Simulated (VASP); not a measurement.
Set up this calculation in VASP 6.6.1, as the native input.

- Task: relaxation of cell and atoms
- Functional: PBE
- Potentials or basis: VASP PAW PBE potentials, release 64 (Mg, Ga_d, C, N)
- Cutoff: 600 eV
- k mesh: 4 × 4 × 4
- Occupations: gaussian, width 0.1 eV
- Spin: no spin polarisation
- Dipole correction: no
- Further INCAR settings: ALGO = Normal; EDIFF = 1e-06; IBRION = 2; EDIFFG = -0.04; NSW = 90; ISIF = 3

The structure of MgGaC6N6 lies in POSCAR:

```
MgGaC6N6
1.0
    0.0000000000      5.1350000000      5.1350000000
    5.1350000000      0.0000000000      5.1350000000
    5.1350000000      5.1350000000      0.0000000000
Mg Ga C N
1 1 6 6
Direct
    0.0000000000      0.0000000000      0.0000000000
    0.5000000000      0.5000000000      0.5000000000
    0.8072054500      0.1927945500      0.1927945500
    0.1927945500      0.8072054500      0.1927945500
    0.1927945500      0.1927945500      0.8072054500
    0.1927945500      0.8072054500      0.8072054500
    0.8072054500      0.1927945500      0.8072054500
    0.8072054500      0.8072054500      0.1927945500
    0.6932814000      0.3067186000      0.3067186000
    0.3067186000      0.6932814000      0.3067186000
    0.3067186000      0.3067186000      0.6932814000
    0.3067186000      0.6932814000      0.6932814000
    0.6932814000      0.3067186000      0.6932814000
    0.6932814000      0.6932814000      0.3067186000
```

These files were run (other wordings do the same):

INCAR

```
ALGO = Normal
EDIFF = 1E-6
EDIFFG = -0.04
ENCUT = 600
GGA = PE
IBRION = 2
ISIF = 3
ISMEAR = 0
LASPH = True
LCHARG = False
LREAL = False
LWAVE = False
NELM = 80
NSW = 90
PREC = Accurate
SIGMA = 0.1
```

KPOINTS

```
k-points
0
Gamma
  4 4 4
```

Potentials or basis: VASP PAW PBE potentials, release 64 (Mg, Ga_d, C, N).

Run with:

```bash
$ cat potpaw_PBE.64/Mg/POTCAR potpaw_PBE.64/Ga_d/POTCAR potpaw_PBE.64/C/POTCAR potpaw_PBE.64/N/POTCAR > POTCAR
$ mpirun -np 1 vasp_std > vasp.out
```

It gave:

| Quantity | Value |
| --- | --- |
| Relaxed volume | 23.52 Å³/atom |
| Relaxed cell | a = 7.751 Å, b = 7.751 Å, c = 7.751 Å, α = 60.00°, β = 60.00°, γ = 60.00° |
| Space group after relaxing (to 0.1 Å) | Fm-3m (No. 225) |
| Energy gained by relaxing | 152.6 meV/atom |
| Ionic steps | 35 |
| Pressure after relaxing | -0.1 GPa |
| Largest force after relaxing | 0.006 eV/Å |
| Band gap on the k mesh | zero (an odd number of electrons rules out a gap without spin polarisation) |

Caveat: the volume moved by over 15 % at a fixed basis, so the end points are rough; an odd number of electrons without spin polarisation forces a metal; a magnetic or distorted state may lie lower.

It took 99 min on 1 thread of Intel Xeon 8259CL, on a shared host, peak memory 0.63 GiB.
